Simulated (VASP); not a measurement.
Write the native input for VASP 6.6.1 that does the following.

| Item | Value |
| --- | --- |
| Task | single point |
| Functional | PBEsol |
| Potentials or basis | VASP PAW PBE potentials, release 64 (O, Mg, S) |
| Cutoff | 600 eV |
| k mesh | 4 × 4 × 4 |
| Occupations | gaussian, width 0.01 eV |
| Spin | no spin polarisation |
| Dipole correction | no |
| Further INCAR settings | ALGO = Normal; EDIFF = 1e-06; NBANDS = 16 |

The structure of Mg2SO lies in POSCAR:

```
Mg2SO
1.0
    3.6748652521      0.0000000000      0.0000000000
    0.0000000000      3.6748652521      0.0000000000
    0.0000000000      0.0000000000      4.8839684028
O Mg S
1 2 1
Direct
    0.0000000000      0.0000000000      0.0000000000
    0.0000000000      0.5000000000      0.8113170196
    0.5000000000      0.0000000000      0.1886829804
    0.5000000000      0.5000000000      0.5000000000
```

One way to write it, as run:

INCAR

```
PREC = Accurate ; ENCUT = 600
EDIFF = 1E-6 ; ISMEAR = 0
SIGMA = 0.01 ; LREAL = False
LASPH = True ; NELM = 120
ALGO = Normal ; ISIF = 2
LWAVE = False ; LCHARG = False
GGA = PS ; NBANDS = 16
GGA_COMPAT = False
```

KPOINTS

```
Automatic mesh
0
Gamma
  4 4 4
```

Potentials or basis: VASP PAW PBE potentials, release 64 (O, Mg, S).

Command:

```bash
$ cat potpaw_PBE.64/O/POTCAR potpaw_PBE.64/Mg/POTCAR potpaw_PBE.64/S/POTCAR > POTCAR
$ mpirun -np 1 vasp_std > vasp.out
```

Results of the run:

```yaml
Pressure: -0.2 GPa
Largest_force: 0.032 eV/Å
Band_gap_on_the_k_mesh: 1.50 eV (least direct gap 1.65 eV)
```

Caveat: the k points lie up to 0.43 Å⁻¹ apart; the PAW data sets were made with another functional, which shifts forces and pressure a little.

Run time: 24 s on 1 thread of Intel Xeon 8481C, with other jobs on the host, peak memory 0.19 GiB.
